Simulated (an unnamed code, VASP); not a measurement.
# Na in VASP and in the unnamed code

INCAR

```
SYSTEM = Na
PREC     = Accurate       ! precision mode
ENCUT    = 520            ! plane-wave cutoff, eV
EDIFF    = 1E-7           ! SCF threshold, eV
ISMEAR   = 0              ! smearing method
SIGMA    = 0.15           ! smearing width, eV
LREAL    = .False.        ! projectors in reciprocal space
LASPH    = .True.         ! aspherical terms in the spheres
NELM     = 100            ! most SCF steps
ALGO     = Normal         ! electronic algorithm
ISIF     = 2              ! what is computed and relaxed
LWAVE    = .False.        ! write WAVECAR
LCHARG   = .True.         ! write CHGCAR
GGA      = CA             ! functional
LELF     = .True.         ! ELF
LVHAR    = .True.       
NBANDS   = 14             ! bands
```

KPOINTS

```
Automatic mesh
0
Gamma
  15 15 8
  0 0 0
```

Contents of POSCAR:

```
Na
1.0
    3.6209798977      0.0000000000      0.0000000000
   -1.8104899489      3.1358605780      0.0000000000
    0.0000000000      0.0000000000      5.8981745703
Na
2
Direct
    0.3333333333      0.6666666667      0.2500000000
    0.6666666667      0.3333333333      0.7500000000
```

Input for the unnamed code:

```yaml
crystal:
  lattice:
    - [3.6209798977, 0.0, 0.0]
    - [-1.8104899489, 3.135860578, 0.0]
    - [0.0, 0.0, 5.8981745703]
  atoms:
    - { symbol: Na, position: [0.3333333333, 0.6666666667, 0.25] }
    - { symbol: Na, position: [0.6666666667, 0.3333333333, 0.75] }
basis:
  ecutwfc: 520.0
kpoints:
  mp_grid: { grid: [15, 15, 8] }
hamiltonian:
  xc: lda
  pseudopotentials: { kind: paw }
scf:
  occupations: { method: gaussian, width: 0.15 }
output:
  forces: true
  stress: true
  eigenvalues: true
```

Alike in both runs: task single point; functional LDA; k mesh 15 × 15 × 8; occupations gaussian, width 0.15 eV; no spin polarisation.

```csv
,VASP,unnamed code
version,VASP 6.6.1,unnamed code
potentials or method,"VASP PAW LDA potentials, release 64 (Na_pv)","scalar-relativistic, plane waves, PAW"
plane-wave cutoff (eV),520,520
valence electrons in the cell,14,18
```

```csv
,VASP,unnamed code,unnamed code less VASP
gap on the k mesh at the Fermi level (eV),none,none,-
pressure (GPa),0.0,0.0,+0.02
```

LDA's correlation is that of Perdew and Zunger in VASP and of Perdew and Wang (1992) in the unnamed code. A gap of «none» marks a metal or a gap that the smearing closes. VASP's potentials hold 14 valence electrons a cell and the unnamed code's 18, so a difference there can come from the potentials and not from the codes.

Time and hardware:

- unnamed code: 11 s of wall time on 1 thread of an Arm Neoverse N1, started by `dft run input.yaml --threads 1 --pin off --max-ram 2048MiB --backend cpu --events-out ev --progress --plain --runs-dir out`.

Each run was timed once on a shared host, so it is rough. A time includes anything else that the run computed. The unnamed code was a development build. These times show the scale of the cost.
